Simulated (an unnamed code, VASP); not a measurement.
## GaN: VASP beside the unnamed code

The input INCAR:

```
SYSTEM = GaN
ALGO = Normal ; EDIFF = 1E-6
ENCUT = 520 ; GGA = PE
ISIF = 2 ; ISMEAR = 0
LASPH = .True. ; LCHARG = .True.
LELF = .True. ; LREAL = .False.
LVHAR = .True. ; LWAVE = .False.
NBANDS = 16 ; NELM = 80
PREC = Accurate ; SIGMA = 0.05
```

The input KPOINTS:

```
k-points
0
Gamma
  10 10 10
  0 0 0
```

POSCAR

```
GaN
1.0
    0.0000000000      2.2742384928      2.2742384928
    2.2742384928      0.0000000000      2.2742384928
    2.2742384928      2.2742384928      0.0000000000
Ga N
1 1
Direct
    0.0000000000      0.0000000000      0.0000000000
    0.7994671075      0.7994671075      0.6305758382
```

Input for the unnamed code:

```yaml
crystal:
  lattice:
    - [0.0, 2.2742384928, 2.2742384928]
    - [2.2742384928, 0.0, 2.2742384928]
    - [2.2742384928, 2.2742384928, 0.0]
  atoms:
    - { symbol: Ga, position: [0.0, 0.0, 0.0] }
    - { symbol: "N", position: [0.7994671075, 0.7994671075, 0.6305758382] }
basis:
  ecutwfc: 420
kpoints:
  mp_grid: { grid: [10, 10, 10] }
hamiltonian:
  xc: pbe
scf:
  occupations: { method: gaussian, width: 0.05 }
output:
  forces: true
  stress: true
  eigenvalues: true
```

Alike in both runs: task single point; functional PBE; k mesh 10 × 10 × 10; occupations gaussian, width 0.05 eV; no spin polarisation.

```csv
,VASP,unnamed code
version,VASP 6.6.1,unnamed code
potentials or method,"VASP PAW PBE potentials, release 64 (Ga_d, N), cutoff 520 eV","scalar-relativistic, plane waves, PAW"
valence electrons in the cell,18,18
```

The unnamed code gave:

* gap on the k mesh at the Fermi level (eV): 1.26
* least direct gap on the mesh (eV): 1.26
* pressure (GPa): 15.1
* traceless stress, the component that is largest in VASP (GPa): 22.42
* rms of the force components (eV/Å): 4.490

Question: Estimate VASP's values.

Answer: gap on the k mesh at the Fermi level (eV): 1.26; least direct gap on the mesh (eV): 1.26; pressure (GPa): 14.7; traceless stress, the component that is largest in VASP (GPa): 21.74; rms of the force components (eV/Å): 4.389.

Atom by atom the forces differ by 0.102 eV/Å (rms over components).

How long it took:

- unnamed code: 3.9 s of wall time on 2 threads of an Arm Neoverse V2, started by `dft run input.yaml --threads 2 --pin off --max-ram 5120MiB --backend cpu --events-out ev --progress --plain --runs-dir out`.

Each run was timed once on a host shared with other jobs, which can slow it. A run may also have computed things that aren't shown. The unnamed code was a development build.
